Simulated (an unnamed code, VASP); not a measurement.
## BaCu3 in VASP and in the unnamed code

```xyz
4
Lattice="4.2508 0.0000 0.0000 0.0000 4.2508 0.0000 0.0000 0.0000 4.2508" Properties=species:S:1:pos:R:3 pbc="T T T"
Ba    0.0000    0.0000    0.0000
Cu    0.0000    2.1254    2.1254
Cu    2.1254    2.1254    0.0000
Cu    2.1254    0.0000    2.1254
```

Alike in both runs: task single point; functional PBEsol; k mesh 8 × 8 × 8; occupations gaussian, width 0.05 eV; no spin polarisation.

|  | VASP | unnamed code |
| --- | --- | --- |
| version | VASP 6.6.1 | unnamed code |
| potentials or method | VASP PAW PBE potentials, release 64 (Ba_sv, Cu_sv_GW) | scalar-relativistic, plane waves, PAW |
| plane-wave cutoff (eV) | 820 | 420 |
| valence electrons in the cell | 67 | 67 |

```csv
,VASP,unnamed code,unnamed code less VASP
gap on the k mesh at the Fermi level (eV),none,none,-
pressure (GPa),2.7,2.0,-0.65
```

VASP's potentials were made for PBE, not for PBEsol. A gap of «none» marks a metal or a gap that the smearing closes.

Spin-orbit coupling is off throughout.
